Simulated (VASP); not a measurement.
# SnSe2 (C2/m) in VASP: further runs

The runs below take SnSe2 through single point, with LDA.

All numbers are computed with VASP 6.6.1; they aren't measurements. Logs are shortened: lines on timing, memory, paths and dates and some standing lists are left out, and cuts for length are marked.

## 1. The cell of the first run

Symmetry: C2/m, No. 12, monoclinic system. The conventional cell has a = 6.106 Å, b = 3.811 Å, c = 6.137 Å, α = 90.00°, β = 90.00°, γ = 90.00°. Sn (site symmetry 2/m) has 6 Se at 2.55 to 2.65 Å within 3.4 Å. Se (site symmetry m) has 3 Sn at 2.55 to 2.65 Å within 3.4 Å.

## 2. Single point, LDA (strain -0.0750 x Voigt [0, 1, 0, 0, 0, 0])

The input, INCAR:

```
ALGO = Normal ; EDIFF = 1E-7
ENCUT = 520 ; GGA = CA
ISIF = 2 ; ISMEAR = 0
LASPH = True ; LCHARG = False
LREAL = False ; LWAVE = False
NBANDS = 20 ; NELM = 100
PREC = Accurate ; SIGMA = 0.05
```

The input, KPOINTS:

```
k-points
0
Gamma
  9 9 6
```

The input, POSCAR:

```
SnSe2
1.0
    3.8109987816      0.0000000000      0.0000000000
   -1.9054993908      3.0528901267      0.0000000000
    0.0000000000      0.0000000000      6.1370000000
Sn Se
1 2
Direct
    0.0000000000      0.0000000000      0.0000000000
    0.3333333333      0.6666666667      0.2500000000
    0.6666666667      0.3333333333      0.7500000000
```

Potentials or basis: VASP PAW LDA potentials, release 64 (Sn_d, Se).

Run with:

```sh
cat potpaw_LDA.64/Sn_d/POTCAR potpaw_LDA.64/Se/POTCAR > POTCAR
mpirun -np 1 vasp_std > vasp.out
```

OUTCAR:

```text
EDIFF = 1E-7
   ENCUT = 520
   GGA = CA
   ISIF = 2
   ISMEAR = 0
   LASPH = True
   LREAL = False
   NELM = 100
   PREC = Accurate

 ion  position               nearest neighbor table
   1  0.000  0.000  0.000-   2 2.55   3 2.55   3 2.65   2 2.65   3 2.65   2 2.65
   2  0.333  0.667  0.250-   1 2.55   1 2.65   1 2.65
   3  0.667  0.333  0.750-   1 2.55   1 2.65   1 2.65

  Warning from LATTYP: Monoclinic adjustment (A1->A3, A2->A1, A3->A2)!
  LATTYP: Found a base centered orthorhombic cell.
 ALAT       =     3.8109987816
 B/A-ratio  =     1.6021469970
 C/A-ratio  =     1.6103390087

  Lattice vectors:

 A1 = (   1.9054993908,  -3.0528901267,   0.0000000000)
 A2 = (   1.9054993908,   3.0528901267,   0.0000000000)
 A3 = (   0.0000000000,   0.0000000000,   6.1370000000)

Analysis of symmetry for initial positions (statically):
=====================================================================
 Subroutine PRICEL returns:
 Original cell was already a primitive cell.

 Routine SETGRP: Setting up the symmetry group for a
 base centered orthorhombic supercell.

 Subroutine GETGRP returns: Found  4 space group operations
 (whereof  4 operations were pure point group operations)
 out of a pool of  8 trial point group operations.

The static configuration has the point symmetry C_2h.

Analysis of symmetry for dynamics (positions and initial velocities):
=====================================================================
 Subroutine PRICEL returns:
 Original cell was already a primitive cell.

 Routine SETGRP: Setting up the symmetry group for a
 base centered orthorhombic supercell.

 Subroutine GETGRP returns: Found  4 space group operations
 (whereof  4 operations were pure point group operations)
 out of a pool of  8 trial point group operations.

The dynamic configuration has the point symmetry C_2h.

 Subroutine INISYM returns: Found  4 space group operations
 (whereof  4 operations are pure point group operations),
 and found     1 'primitive' translations

----------------------------------------------------------------------------------------

                                     Primitive cell

[... 84 lines left out ...]
   ISTART =      0    job   : 0-new  1-cont  2-samecut
   ICHARG =      2    charge: 1-file 2-atom 10-const
   ISPIN  =      1    spin polarized calculation?
   LNONCOLLINEAR =      F non collinear calculations
   LSORBIT =      F    spin-orbit coupling
   LASPH  =      T    aspherical Exc in radial PAW
   ENCUT  =  520.0 eV  38.22 Ry    6.18 a.u.   7.09  6.69 11.41*2*pi/ulx,y,z
   NELM   =    100;   NELMIN=  2; NELMDL= -5     # of ELM steps
   EDIFF  = 0.1E-06   stopping-criterion for ELM
   LREAL  =      F    real-space projection
   EDIFFG = 0.1E-05   stopping-criterion for IOM
   NSW    =      0    number of steps for IOM
   IBRION =     -1    ionic relax: 0-MD 1-quasi-New 2-CG
   NFREE  =      0    steps in history (QN), initial steepest desc. (CG)
   ISIF   =      2    stress and relaxation
   ISYM   =      2    0-nonsym 1-usesym 2-fastsym
   POTIM  = 0.5000    time-step for ionic-motion
   TEBEG  =    0.0;   TEEND  =   0.0 temperature during run
   PSTRESS=    0.0 pullay stress
   NELECT =      26.0000    total number of electrons
   NUPDOWN=      -1.0000    fix difference up-down
   EMIN   =  10.00;   EMAX   =-10.00  energy-range for DOS
   EFERMI =   0.00;   METHOD = LEGACY
   ISMEAR =     0;   SIGMA  =   0.05  broadening in eV -4-tet -1-fermi 0-gaus
   EFERMI_NEDOS =   21; number of points for ismear=-14 and -15
   IALGO  =     38    algorithm
   IMIX   =      4    mixing-type and parameters
     AMIX     =   0.40;   BMIX     =  1.00
     AMIX_MAG =   1.60;   BMIX_MAG =  1.00
  volume/ion in A,a.u.               =      23.80       160.61
  Fermi-wavevector in a.u.,A,eV,Ry     =   1.169043  2.209171 18.594567  1.366662
  Thomas-Fermi vector in A             =   2.305522
   LORBIT       =      0    0 simple, 1 ext, 2 COOP (PROOUT), +10 PAW based schemes
   GGA     = CA    functional components
   LHFCALC =     F    Hartree Fock is set to
   AEXX    =    0.0000 exact exchange contribution
   IVDW    =     0    specifies the selected vdW correction
   LEPSILON=     F    determine dielectric tensor
   LRPA    =     F    only Hartree local field effects (RPA)
 non-spin polarized calculation
 Gauss-broadening in eV      SIGMA  =   0.05
  energy-cutoff  :      520.00
  volume of cell :       71.40
 maximum number of plane-waves:      1952
   NGX = 15   NGY = 13   NGZ = 23

 number of electron      26.0000000 magnetization

 Free energy of the ion-electron system (eV)
  ---------------------------------------------------
  ext. energy  EPLUGINS =         0.00000000
  ---------------------------------------------------
  free energy    TOTEN  =       -13.55592811 eV

  energy without entropy =      -13.55591986  energy(sigma->0) =      -13.55592399

 E-fermi :   5.2114     XC(G=0): -10.1244

 val. band max:        5.1069341794   @ k =   0.1111   0.0000   0.1667
 cond. band min:       5.3037853155   @ k =   0.0000   0.4444   0.3333
 fundamental gap:      0.1968511361
 Fermi energy:         5.2114269390

 k-point     1 :       0.0000    0.0000    0.0000
  band No.  band energies     occupation
      1     -16.3450      2.00000
      2     -16.3261      2.00000
      3     -16.2671      2.00000
      4     -16.2541      2.00000
      5     -16.2415      2.00000
      6      -9.6880      2.00000
[... 541 lines left out ...]
     19      15.0063      0.00000
     20      15.7535      0.00000

 [... further k-points ...]

------------------------ aborting loop because EDIFF is reached ----------------------------------------

  FORCE on cell =-STRESS in cart. coord.  units (eV):
  Direction    XX          YY          ZZ          XY          YZ          ZX
  --------------------------------------------------------------------------------------
  -------------------------------------------------------------------------------------
  Total        2.1472220      5.3938913      3.0432068      0.0000000      0.6915900      0.0000000
  in kB       48.1816218    121.0337997     68.2866699      0.0000000     15.5186223      0.0000000
  external PRESSURE =      79.1673638 kB  Pullay stress =       0.0000000 kB

 VOLUME and BASIS-vectors are now :
 -----------------------------------------------------------------------------
  energy-cutoff  :      520.00
  volume of cell :       71.40
      direct lattice vectors                 reciprocal lattice vectors
     3.810998782  0.000000000  0.000000000     0.262398405  0.163779232  0.000000000
    -1.905499391  3.052890127  0.000000000     0.000000000  0.327558464  0.000000000
     0.000000000  0.000000000  6.137000000     0.000000000  0.000000000  0.162946065

 POSITION                                       TOTAL-FORCE (eV/Angst)
 -----------------------------------------------------------------------------------
      0.00000      0.00000      0.00000        -0.000000      0.000000      0.000000
     -0.00000      2.03526      1.53425        -0.000000      0.230755      1.065375
      1.90550      1.01763      4.60275         0.000000     -0.230755     -1.065375
 -----------------------------------------------------------------------------------
    total drift:                               -0.000000     -0.000000     -0.000000

  FREE ENERGIE OF THE ION-ELECTRON SYSTEM (eV)
  ---------------------------------------------------
  free  energy   TOTEN  =       -13.5559281114 eV

  energy  without entropy=      -13.5559198618  energy(sigma->0) =      -13.55592399
```

stdout:

```text
POSCAR found type information on POSCAR SnSe
 POSCAR found :  2 types and       3 ions
 scaLAPACK will be used
 LDA part: xc-table for (Slater(with rela. corr.)+CA(PZ))
 , standard interpolation
 POSCAR, INCAR and KPOINTS ok, starting setup
 FFT: planning ... GRIDC
 FFT: planning ... GRID_SOFT
 FFT: planning ... GRID
 WAVECAR not read
 entering main loop
```

Run time: 89 s. Hardware: 1 thread of Intel Xeon Platinum 8488C (Sapphire Rapids), shared host; peak memory 0.3 GiB.

What came out:

* Free energy: -13.5559 eV
* Pressure: 7.9 GPa
* Largest force: 1.090 eV/Å
* Band gap on the k mesh: 0.20 eV (least direct gap 1.18 eV)

Forces on the atoms (eV/Å):
```
Sn   0.000  0.000  0.000
Se   0.000  0.231  1.065
Se   0.000 -0.231 -1.065
```

Caveat: the cell differs from its parent crystal (strain -0.0750 x Voigt [0, 1, 0, 0, 0, 0]); the stress differs along the axes, from 5 to 12 GPa; semilocal functionals underestimate gaps, and a narrow one can read as zero; spin-orbit coupling is left out, which moves the levels of the heavy elements; forces of over 1 eV/Å act on the atoms, so gaps and moduli don't describe the material at rest.

## 3. Single point, LDA (strain +0.1125 x Voigt [0, 1, 0, 0, 0, 0])

The input, INCAR:

```
  ALGO = Normal
  EDIFF = 1E-6
  ENCUT = 520
  GGA = CA
  ISIF = 2
  ISMEAR = 0
  LASPH = T
  LCHARG = F
  LREAL = F
  LWAVE = F
  NBANDS = 20
  NELM = 80
  PREC = Accurate
  SIGMA = 0.05
```

KPOINTS is that of step 2.

Edit POSCAR of step 2 so:

```diff
@@ -3,3 +3,3 @@
     3.8109987816      0.0000000000      0.0000000000
-   -1.9054993908      3.0528901267      0.0000000000
+   -1.9054993908      3.6717192065      0.0000000000
     0.0000000000      0.0000000000      6.1370000000
```

Potentials or basis: VASP PAW LDA potentials, release 64 (Sn_d, Se).

Run with:

```sh
cat potpaw_LDA.64/Sn_d/POTCAR potpaw_LDA.64/Se/POTCAR > POTCAR
mpirun -np 1 vasp_std > vasp.out
```

Run time: 2.2 min. Hardware: 1 thread of Intel Xeon Platinum 8488C (Sapphire Rapids), shared host; peak memory 0.33 GiB.

The run converged. Its results:

- Free energy: -13.4829 eV
- Pressure: -5.1 GPa
- Largest force: 0.165 eV/Å
- Band gap on the k mesh: 0.04 eV

Forces in eV/Å, atoms in the order of the input:
```
Sn   0.000  0.000  0.000
Se   0.000  0.065 -0.152
Se   0.000 -0.065  0.152
```

Stress tensor (GPa, compression positive):
```
-3.11  0.00  0.00
 0.00 -9.29  0.58
 0.00  0.58 -2.85
```

Levels at points of the mesh, in eV from the valence-band top:
| k point | band 10 | band 11 | band 12 | band 13 | band 14 | band 15 | band 16 | band 17 |
| --- | --- | --- | --- | --- | --- | --- | --- | --- |
| (0.00, 0.00, 0.00) | -1.14 | -0.85 | -0.55 | 0.00 | 0.04 | 1.88 | 3.83 | 4.38 |
| (0.00, 0.00, 0.50) | -1.15 | -0.95 | -0.93 | -0.38 | 1.45 | 1.77 | 3.53 | 4.09 |

Caveat: the cell differs from its parent crystal (strain +0.1125 x Voigt [0, 1, 0, 0, 0, 0]); the stress differs along the axes, from -9 to -3 GPa; semilocal functionals underestimate gaps, and a narrow one can read as zero; spin-orbit coupling is left out, which moves the levels of the heavy elements. A k mesh can miss the band edges.
